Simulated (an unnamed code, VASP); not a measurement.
**One calculation of SrO, two programs**

```
Sr O
1.0
     3.23681    0.00000    0.00000
    -1.61841    2.80316    0.00000
     0.00000    0.00000    7.83786
Sr O
2 2
Direct
  0.00000 0.00000 0.79924
  0.00000 0.00000 0.20076
  0.33333 0.66667 0.00000
  0.66667 0.33333 0.00000
```

Alike in both runs: task single point; functional PBE; k mesh 6 × 6 × 2; occupations gaussian, width 0.1 eV; collinear spin.

```csv
,VASP,unnamed code
version,VASP 6.6.1,unnamed code
potentials or method,"VASP PAW PBE potentials, release 64 (Sr_sv, O_h)","scalar-relativistic, plane waves, PAW"
plane-wave cutoff (eV),1340,420
valence electrons in the cell,32,32
```

```csv
,VASP,unnamed code,unnamed code less VASP
gap on the k mesh at the Fermi level (eV),none,none,-
rms of the force components (eV/Å),0.235,0.166,-0.0691
net moment per atom (μB),0.00,0.00,0.000
```

Atom by atom the forces differ by 0.069 eV/Å (rms over components). A gap of «none» marks a metal or a gap that the smearing closes. With one functional, cell and mesh, what is left measures potentials, basis and numerics. The unnamed code's warnings: filled band counts differ across k points, seeded moment not kept.

The k mesh is coarse, so the values compare programs but aren't converged.

Run times:

|  | VASP | unnamed code |
| --- | --- | --- |
| wall time | not given | 6.8 s |
| run on | 1 core | 1 thread |
| processor | AMD EPYC 7571 | Arm Neoverse V1 |
| launch command | `mpirun -np 1 vasp_std > vasp.out` | `dft run input.yaml --threads 1 --pin off --max-ram 2048MiB --backend cpu --events-out ev --progress --plain --runs-dir out` |

Each run was timed once on a host shared with other jobs, which can slow it. A run may also have computed things that aren't shown. The unnamed code was a development build. These times show the scale of the cost.
